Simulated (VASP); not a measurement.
Crystal: NaF.

```
Na F
1.0
     0.00000    2.29724    2.29724
     2.29724    0.00000    2.29724
     2.29724    2.29724    0.00000
Na F
1 1
Direct
  0.00000 0.00000 0.00000
  0.50000 0.50000 0.50000
```

Base run:

```yaml
Program: VASP 6.6.1
Functional: HF
Potentials_or_basis: VASP PAW PBE potentials, release 64 (Na_pv, F)
Cutoff: 520 eV
k_mesh: 6 × 6 × 6
Occupations: gaussian, width 0.01 eV
Spin: no spin polarisation
```

Its results: band gap on the k mesh 18.52 eV; pressure 1.6 GPa.

Task: The run is repeated on the same cell with these changes: functional from HF to r2SCAN0; share of exact exchange from 1 to 0.25. What comes out?

Result: Band gap on the k mesh 9.94 eV; pressure -1.4 GPa.

Caveats: the PAW data sets were made with another functional, which shifts forces and pressure a little.

Time and hardware: of two timed runs behind this (inputs of 2 atoms), the shorter took 9.9 min of wall time and the longer 11 min, on one MPI rank of Intel Xeon 6975P-C (Granite Rapids). The hosts were shared, so the times are rough.
